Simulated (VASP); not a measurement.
## Sr3Hg: single point with LDA

Sr3Hg:

```
CELL_PARAMETERS angstrom
5.51300 0.00000 0.00000
0.00000 5.51300 0.00000
0.00000 0.00000 5.51300
ATOMIC_POSITIONS crystal
Sr 0.50000 0.50000 0.00000
Sr 0.50000 0.00000 0.50000
Sr 0.00000 0.50000 0.50000
Hg 0.00000 0.00000 0.00000
```

- Program: VASP 6.6.1
- Task: single point
- Functional: LDA
- Potentials or basis: VASP PAW LDA potentials, release 64 (Sr_sv, Hg)
- Cutoff: 500 eV
- k mesh: 4 × 4 × 4
- Occupations: methfessel-paxton, width 0.1 eV
- Spin: no spin polarisation

The pressure is -2.4 GPa. The band gap on the k mesh is zero (bands 21 and 22 overlap by 0.51 eV).

Levels at points of the mesh, in eV from the Fermi level:
| k point | band 17 | band 18 | band 19 | band 20 | band 21 | band 22 | band 23 | band 24 | band 25 | band 26 |
| --- | --- | --- | --- | --- | --- | --- | --- | --- | --- | --- |
| (0.00, 0.00, 0.00) | -6.76 | -5.40 | -1.88 | 0.25 | 0.25 | 0.75 | 0.75 | 0.75 | 1.04 | 1.04 |
| (0.50, 0.00, 0.00) | -6.73 | -4.69 | -2.63 | -0.32 | 0.20 | 0.20 | 1.00 | 1.31 | 1.34 | 1.64 |
| (0.50, 0.50, 0.00) | -6.70 | -4.37 | -1.55 | -1.55 | -0.78 | 0.14 | 1.00 | 1.20 | 1.20 | 1.97 |
| (0.50, 0.50, 0.50) | -6.71 | -4.43 | -0.61 | -0.61 | -0.61 | -0.10 | -0.10 | -0.10 | 0.70 | 2.35 |

Run time: 26 s on 1 thread of Intel Xeon 8481C (shared host), peak memory 0.21 GiB.

Caveat: spin-orbit coupling is left out, which moves the levels of the heavy elements.
